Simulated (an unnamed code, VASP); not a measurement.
## PbF2: VASP beside the unnamed code

```
Pb F
1.0
     0.03000    3.00036    3.00036
     3.03037    0.00000    3.03037
     3.00036    3.00036    0.03000
Pb F
1 2
Direct
  0.00000 0.00000 0.00000
  0.25000 0.25000 0.25000
  0.75000 0.75000 0.75000
```

Change from the starting cell: strain e5 = +0.02, atoms carried along.

Alike in both runs: task single point; functional PBE; k mesh 10 × 10 × 10; occupations gaussian, width 0.05 eV; no spin polarisation.

|  | VASP | unnamed code |
| --- | --- | --- |
| version | VASP 6.6.1 | unnamed code |
| potentials or method | VASP PAW PBE potentials, release 64 (Pb_d, F) | scalar-relativistic, plane waves, PAW |
| plane-wave cutoff (eV) | 520 | 420 |
| valence electrons in the cell | 28 | 28 |

|  | VASP | unnamed code | unnamed code less VASP |
| --- | --- | --- | --- |
| gap on the k mesh at the Fermi level (eV) | 4.41 | 4.41 | +0.006 |
| least direct gap on the mesh (eV) | 4.56 | 4.56 | +0.003 |
| pressure (GPa) | -0.2 | 0.0 | +0.21 |
| traceless stress, the component that is largest in VASP (GPa) | -0.55 | -0.54 | +0.009 |
| rms of the force components (eV/Å) | 0.020 | 0.020 | -0.0004 |

Atom by atom the forces differ by 0.000 eV/Å (rms over components).

Neither program's run includes spin-orbit coupling.

How long it took:

- unnamed code: 0.86 s of wall time on 4 threads of an AMD EPYC 9R45 (Zen 5), started by `dft run input.yaml --threads 4 --pin off --max-ram 7168MiB --backend cpu --events-out ev --progress --plain --runs-dir out`.

Each time is that of a single run on a shared host, so it is rough. A time includes anything else that the run computed. The unnamed code was a development build. These times show the scale of the cost.
